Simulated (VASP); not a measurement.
# Si11Ge21 (P1) in VASP: single point with PBE

Aim: the single point of Si11Ge21 with PBE.

Program: VASP 6.6.1. These are calculated values, not measurements. Logs are shortened: lines on timing, memory, paths and dates and some standing lists are left out, and cuts for length are marked.

## (1) The cell of the first run

The typed cell holds 64 atoms: a = 11.163 Å, b = 11.163 Å, c = 11.163 Å, α = 90.00°, β = 90.00°, γ = 90.00°.

## (2) Single point, PBE

The input, INCAR:

```
PREC     = Accurate       # precision mode
ENCUT    = 520            # plane-wave cutoff, eV
EDIFF    = 1E-7           # SCF threshold, eV
ISMEAR   = -1             # smearing method
SIGMA    = 0.05           # smearing width, eV
LREAL    = Auto         
LASPH    = True           # aspherical terms in the spheres
NELM     = 60             # most SCF steps
ALGO     = Normal         # electronic algorithm
ISIF     = 2              # what is computed and relaxed
LWAVE    = False          # write WAVECAR
LCHARG   = False          # write CHGCAR
GGA      = PE             # functional
NBANDS   = 376            # bands
```

The input, KPOINTS:

```
regular mesh
0
Gamma
  1 1 1
```

The input, POSCAR:

```
Si11Ge21
1.0
   11.1626060000      0.0000000000      0.0000000000
    0.0000000000     11.1626060000      0.0000000000
    0.0000000000      0.0000000000     11.1626060000
Ge Si
42 22
Direct
    0.0045360000      0.9994540000      0.9993670000
    0.9997460000      0.9979900000      0.5020530000
    0.0022260000      0.5022130000      0.0021270000
    0.9959670000      0.5005080000      0.5015880000
    0.5000920000      0.0002770000      0.9977630000
    0.4993160000      0.5005030000      0.0003120000
    0.4994810000      0.5004730000      0.4973080000
    0.1250750000      0.1238050000      0.6302520000
    0.1255020000      0.6285290000      0.6251590000
    0.6195650000      0.1228520000      0.6242100000
    0.6226950000      0.6269070000      0.1295780000
    0.6250430000      0.6283140000      0.6247940000
    0.2493930000      0.2450990000      0.9983690000
    0.2516460000      0.2462140000      0.4994120000
    0.7471800000      0.2470730000      0.0018890000
    0.7483640000      0.2528280000      0.5018740000
    0.7462410000      0.7512550000      0.9980030000
    0.3739650000      0.3737860000      0.1258210000
    0.3765720000      0.3731050000      0.6261580000
    0.3741180000      0.8718600000      0.1244920000
    0.3745990000      0.8753210000      0.6254070000
    0.8741830000      0.3756540000      0.1255250000
    0.8744010000      0.8747600000      0.1246700000
    0.8731430000      0.8695860000      0.6249460000
    0.2515380000      0.0022080000      0.2507550000
    0.2510370000      0.5056190000      0.2504510000
    0.2499730000      0.5000090000      0.7502660000
    0.7445470000      0.9977860000      0.2506820000
    0.7467830000      0.9964160000      0.7504630000
    0.7497860000      0.5004000000      0.2548210000
    0.7512980000      0.4979410000      0.7483820000
    0.3743340000      0.6296800000      0.8757370000
    0.8736130000      0.1241740000      0.3755770000
    0.8757570000      0.1249210000      0.8734470000
    0.8770420000      0.6272060000      0.8738440000
    0.0015190000      0.2473800000      0.2475720000
    0.9990030000      0.7461190000      0.2505860000
    0.5018190000      0.2478680000      0.2530360000
    0.1250040000      0.3760390000      0.3749970000
    0.1221360000      0.3721910000      0.8735260000
    0.1275260000      0.8729080000      0.3764850000
    0.6214240000      0.3711140000      0.8725740000
    0.4984440000      0.9969100000      0.4973480000
    0.1267610000      0.1234270000      0.1250040000
    0.1267430000      0.6275960000      0.1241970000
    0.6228920000      0.1230440000      0.1260130000
    0.2460520000      0.7505520000      0.9993850000
    0.2522000000      0.7487650000      0.4996900000
    0.7476780000      0.7499430000      0.4964130000
    0.8758690000      0.3733350000      0.6262200000
    0.2503410000      0.9979610000      0.7534320000
    0.3781480000      0.1220300000      0.3768960000
    0.3739550000      0.1224030000      0.8725220000
    0.3756190000      0.6288440000      0.3765700000
    0.8724410000      0.6263780000      0.3778770000
    0.9969800000      0.2505820000      0.7478600000
    0.0025340000      0.7525010000      0.7513510000
    0.4957470000      0.2454090000      0.7504600000
    0.4979630000      0.7508480000      0.2540170000
    0.5003970000      0.7524990000      0.7507010000
    0.1272050000      0.8738250000      0.8743190000
    0.6249440000      0.3756320000      0.3760080000
    0.6217340000      0.8730420000      0.3767060000
    0.6216270000      0.8737630000      0.8735700000
```

Potentials or basis: VASP PAW PBE potentials, release 64 (Ge_d, Si).

Started as:

```bash
cat potpaw_PBE.64/Ge_d/POTCAR potpaw_PBE.64/Si/POTCAR > POTCAR
mpirun -np 1 vasp_gam > vasp.out
```

OUTCAR:

```text
PREC = Accurate
   ENCUT = 520
   EDIFF = 1E-7
   ISMEAR = -1
   LREAL = Auto
   LASPH = True
   NELM = 60
   ISIF = 2
   GGA = PE

 ion  position               nearest neighbor table
   1  0.005  0.999  0.999-  44 2.40  61 2.41  34 2.45  23 2.45
   2  1.000  0.998  0.502-  24 2.44  41 2.44  33 2.44   8 2.44
   3  0.002  0.502  0.002-  45 2.40  22 2.44  35 2.44  40 2.44
   4  0.996  0.501  0.502-  50 2.40  55 2.40  39 2.45   9 2.46
   5  0.500  0.000  0.998-  64 2.40  53 2.41  46 2.41  20 2.46
   6  0.499  0.501  0.000-  18 2.43  32 2.44  11 2.44  42 2.44
[... 56 lines left out ...]
  63  0.622  0.873  0.377-  43 2.37  59 2.38  49 2.38  28 2.41
  64  0.622  0.874  0.874-  60 2.35  29 2.39  17 2.39   5 2.40

  LATTYP: Found a simple cubic cell.
 ALAT       =    11.1626060000

  Lattice vectors:

 A1 = (  11.1626060000,   0.0000000000,   0.0000000000)
 A2 = (   0.0000000000,  11.1626060000,   0.0000000000)
 A3 = (   0.0000000000,   0.0000000000,  11.1626060000)

Analysis of symmetry for initial positions (statically):
=====================================================================
 Subroutine PRICEL returns:
 Original cell was already a primitive cell.

 Routine SETGRP: Setting up the symmetry group for a
 simple cubic supercell.

 Subroutine GETGRP returns: Found  1 space group operations
 (whereof  1 operations were pure point group operations)
 out of a pool of 48 trial point group operations.

The static configuration has the point symmetry C_1 .

Analysis of symmetry for dynamics (positions and initial velocities):
=====================================================================
 Subroutine PRICEL returns:
 Original cell was already a primitive cell.

 Routine SETGRP: Setting up the symmetry group for a
 simple cubic supercell.

 Subroutine GETGRP returns: Found  1 space group operations
 (whereof  1 operations were pure point group operations)
 out of a pool of 48 trial point group operations.

The dynamic configuration has the point symmetry C_1 .

 Subroutine INISYM returns: Found  1 space group operations
 (whereof  1 operations are pure point group operations),
 and found     1 'primitive' translations

----------------------------------------------------------------------------------------

                                     Primitive cell

  volume of cell :    1390.9028

  direct lattice vectors                    reciprocal lattice vectors
    11.162606000  0.000000000  0.000000000     0.089584816  0.000000000  0.000000000
     0.000000000 11.162606000  0.000000000     0.000000000  0.089584816  0.000000000
     0.000000000  0.000000000 11.162606000     0.000000000  0.000000000  0.089584816

  length of vectors
    11.162606000 11.162606000 11.162606000     0.089584816  0.089584816  0.089584816

  position of ions in fractional coordinates (direct lattice)
     0.004536000  0.999454000  0.999367000
     0.999746000  0.997990000  0.502053000
     0.002226000  0.502213000  0.002127000
     0.995967000  0.500508000  0.501588000
     0.500092000  0.000277000  0.997763000
     0.499316000  0.500503000  0.000312000
[... 56 lines left out ...]
     0.621734000  0.873042000  0.376706000
     0.621627000  0.873763000  0.873570000

  ion indices of the primitive-cell ions
   primitive index   ion index
                 1           1
                 2           2
                 3           3
                 4           4
                 5           5
                 6           6
[... 56 lines left out ...]
                63          63
                64          64

----------------------------------------------------------------------------------------

 KPOINTS: regular mesh

Automatic generation of k-mesh.
 Grid dimensions read from file:
 generate k-points for:    1    1    1

 Generating k-lattice:

  Cartesian coordinates                     Fractional coordinates (reciprocal lattice)
     0.089584816  0.000000000  0.000000000     1.000000000  0.000000000  0.000000000
     0.000000000  0.089584816  0.000000000     0.000000000  1.000000000  0.000000000
     0.000000000  0.000000000  0.089584816     0.000000000  0.000000000  1.000000000

  Length of vectors
     0.089584816  0.089584816  0.089584816

  Shift w.r.t. Gamma in fractional coordinates (k-lattice)
     0.000000000  0.000000000  0.000000000

 Subroutine IBZKPT returns following result:
 ===========================================

 Found      1 irreducible k-points:

 Following reciprocal coordinates:
            Coordinates               Weight
  0.000000  0.000000  0.000000      1.000000
   k-points           NKPTS =      1   k-points in BZ     NKDIM =      1   number of bands    NBANDS=    376
   number of dos      NEDOS =    301   number of ions     NIONS =     64
   total plane-waves  NPLWV = 592704
   dimension x,y,z NGX =    84 NGY =   84 NGZ =   84
   dimension x,y,z NGXF=   168 NGYF=  168 NGZF=  168
   ions per type =              42  22
   NGX,Y,Z   is equivalent  to a cutoff of  12.51, 12.51, 12.51 a.u.
   NGXF,Y,Z  is equivalent  to a cutoff of  25.02, 25.02, 25.02 a.u.
 SYSTEM =  unknown system
   PREC   = accura    normal or accurate (medium, high low for compatibility)
   ISTART =      0    job   : 0-new  1-cont  2-samecut
   ICHARG =      2    charge: 1-file 2-atom 10-const
   ISPIN  =      1    spin polarized calculation?
   LNONCOLLINEAR =      F non collinear calculations
   LSORBIT =      F    spin-orbit coupling
   LASPH  =      T    aspherical Exc in radial PAW
   ENCUT  =  520.0 eV  38.22 Ry    6.18 a.u.  20.76 20.76 20.76*2*pi/ulx,y,z
   NELM   =     60;   NELMIN=  2; NELMDL= -5     # of ELM steps
   EDIFF  = 0.1E-06   stopping-criterion for ELM
   LREAL  =      T    real-space projection
   EDIFFG = 0.1E-05   stopping-criterion for IOM
   NSW    =      0    number of steps for IOM
   IBRION =     -1    ionic relax: 0-MD 1-quasi-New 2-CG
   NFREE  =      0    steps in history (QN), initial steepest desc. (CG)
   ISIF   =      2    stress and relaxation
   ISYM   =      2    0-nonsym 1-usesym 2-fastsym
   POTIM  = 0.5000    time-step for ionic-motion
   TEBEG  =    0.0;   TEEND  =   0.0 temperature during run
   PSTRESS=    0.0 pullay stress
   NELECT =     676.0000    total number of electrons
   NUPDOWN=      -1.0000    fix difference up-down
   EMIN   =  10.00;   EMAX   =-10.00  energy-range for DOS
   EFERMI =   0.00;   METHOD = LEGACY
   ISMEAR =    -1;   SIGMA  =   0.05  broadening in eV -4-tet -1-fermi 0-gaus
   EFERMI_NEDOS =   21; number of points for ismear=-14 and -15
   IALGO  =     38    algorithm
   IMIX   =      4    mixing-type and parameters
     AMIX     =   0.40;   BMIX     =  1.00
     AMIX_MAG =   1.60;   BMIX_MAG =  1.00
  volume/ion in A,a.u.               =      21.73       146.66
  Fermi-wavevector in a.u.,A,eV,Ry     =   1.287137  2.432336 22.541069  1.656722
  Thomas-Fermi vector in A             =   2.419169
   LORBIT       =      0    0 simple, 1 ext, 2 COOP (PROOUT), +10 PAW based schemes
   GGA     = PE    functional components
   LHFCALC =     F    Hartree Fock is set to
   AEXX    =    0.0000 exact exchange contribution
   IVDW    =     0    specifies the selected vdW correction
   LEPSILON=     F    determine dielectric tensor
   LRPA    =     F    only Hartree local field effects (RPA)
 non-spin polarized calculation
  energy-cutoff  :      520.00
  volume of cell :     1390.90
 maximum number of plane-waves:     18765
 NGX is ok and might be reduce to    84

 number of electron     675.9999969 magnetization

 Free energy of the ion-electron system (eV)
  ---------------------------------------------------
  ext. energy  EPLUGINS =         0.00000000
  ---------------------------------------------------
  free energy    TOTEN  =      -299.61475720 eV

  energy without entropy =     -299.58770866  energy(sigma->0) =     -299.60123293

 E-fermi :   5.5421     XC(G=0):  -9.7337

 val. band max:        5.3166878839   @ k =   0.0000   0.0000   0.0000
 cond. band min:       5.7415646753   @ k =   0.0000   0.0000   0.0000
 fundamental gap:      0.4248767913
 Fermi energy:         5.5421150042

 k-point     1 :       0.0000    0.0000    0.0000
  band No.  band energies     occupation
      1     -19.3550      2.00000
      2     -19.3534      2.00000
      3     -19.3498      2.00000
      4     -19.3483      2.00000
      5     -19.3468      2.00000
      6     -19.3451      2.00000
[... 342 lines left out ...]
    349       6.2682      0.00000
    350       6.2985      0.00000
 [bands above 350 left out]

------------------------ aborting loop because EDIFF is reached ----------------------------------------

  FORCE on cell =-STRESS in cart. coord.  units (eV):
  Direction    XX          YY          ZZ          XY          YZ          ZX
  --------------------------------------------------------------------------------------
  -------------------------------------------------------------------------------------
  Total       25.5265799     25.2836717     25.3317477     -0.5106545     -0.3508733     -0.4341732
  in kB       29.4040008     29.1241954     29.1795741     -0.5882216     -0.4041700     -0.5001230
  external PRESSURE =      29.2359234 kB  Pullay stress =       0.0000000 kB

 VOLUME and BASIS-vectors are now :
 -----------------------------------------------------------------------------
  energy-cutoff  :      520.00
  volume of cell :     1390.90
      direct lattice vectors                 reciprocal lattice vectors
    11.162606000  0.000000000  0.000000000     0.089584816  0.000000000  0.000000000
     0.000000000 11.162606000  0.000000000     0.000000000  0.089584816  0.000000000
     0.000000000  0.000000000 11.162606000     0.000000000  0.000000000  0.089584816

 POSITION                                       TOTAL-FORCE (eV/Angst)
 -----------------------------------------------------------------------------------
      0.05063     11.15651     11.15554         0.057981     -0.006725      0.012393
     11.15977     11.14017      5.60422         0.017670     -0.000715      0.014771
      0.02485      5.60601      0.02374         0.058406      0.033217     -0.007239
     11.11759      5.58697      5.59903        -0.029801      0.071588      0.034849
      5.58233      0.00309     11.13764         0.039920      0.023354     -0.030359
      5.57367      5.58692      0.00348         0.001618      0.011157      0.013297
[... 56 lines left out ...]
      6.94017      9.74542      4.20502        -0.086076     -0.103881     -0.018149
      6.93898      9.75347      9.75132        -0.016985     -0.015395     -0.031785
 -----------------------------------------------------------------------------------
    total drift:                               -0.002177      0.005631     -0.002980

  FREE ENERGIE OF THE ION-ELECTRON SYSTEM (eV)
  ---------------------------------------------------
  free  energy   TOTEN  =      -299.6147571957 eV

  energy  without entropy=     -299.5877086560  energy(sigma->0) =     -299.60123293
```

Run time: 43 min. Hardware: 1 thread of Intel Xeon 8259CL, shared host; peak memory 1.2 GiB.

Results:

| Item | Value |
| --- | --- |
| Free energy | -299.6148 eV |
| Pressure | 2.9 GPa |
| Largest force | 0.136 eV/Å |

Forces in eV/Å, atoms in the order of the input:
```
Ge   0.058 -0.007  0.012
Ge   0.018 -0.001  0.015
Ge   0.058  0.033 -0.007
Ge  -0.030  0.072  0.035
Ge   0.040  0.023 -0.030
Ge   0.002  0.011  0.013
Ge   0.045  0.067 -0.029
Ge  -0.028 -0.030  0.039
Ge  -0.077  0.054 -0.014
Ge  -0.060  0.017 -0.009
Ge  -0.060  0.035  0.019
Ge  -0.045  0.035 -0.055
Ge   0.022 -0.043  0.018
Ge   0.066 -0.001 -0.011
Ge  -0.036 -0.028  0.035
Ge  -0.008  0.038 -0.020
Ge  -0.030  0.052 -0.029
Ge   0.009 -0.047  0.006
Ge   0.023 -0.099 -0.005
Ge  -0.010 -0.070  0.009
Ge  -0.030 -0.063 -0.030
Ge  -0.010 -0.041  0.021
Ge  -0.015 -0.001 -0.040
Ge   0.023 -0.089 -0.011
Ge   0.013  0.051  0.022
Ge   0.002  0.093  0.019
Ge   0.002  0.025  0.046
Ge  -0.031  0.058  0.055
Ge  -0.032 -0.008  0.054
Ge  -0.018  0.021  0.110
Ge   0.064 -0.023  0.006
Ge  -0.019  0.038 -0.036
Ge  -0.034  0.019 -0.013
Ge  -0.005  0.016 -0.046
Ge   0.061  0.035 -0.069
Ge   0.054 -0.014 -0.009
Ge   0.071 -0.021  0.065
Ge   0.049 -0.019  0.049
Ge  -0.004 -0.054 -0.032
Ge  -0.042  0.008 -0.053
Ge  -0.011 -0.080  0.004
Ge  -0.028 -0.049 -0.031
Si   0.049  0.068 -0.018
Si  -0.009 -0.008 -0.005
Si   0.004  0.003 -0.064
Si   0.006  0.015 -0.048
Si  -0.018  0.018  0.056
Si   0.073  0.020 -0.004
Si   0.053  0.027 -0.012
Si  -0.022 -0.038  0.001
Si   0.003  0.028  0.068
Si  -0.021 -0.027 -0.022
Si   0.004  0.004 -0.064
Si  -0.034  0.055 -0.077
Si  -0.078 -0.017  0.002
Si   0.018  0.048  0.030
Si   0.032  0.009  0.017
Si  -0.006 -0.017  0.051
Si   0.021  0.000  0.112
Si   0.021  0.027  0.039
Si  -0.005 -0.064 -0.071
Si  -0.005 -0.046 -0.014
Si  -0.086 -0.104 -0.018
Si  -0.017 -0.015 -0.032
```

Caveat: the k points lie up to 0.56 Å⁻¹ apart.
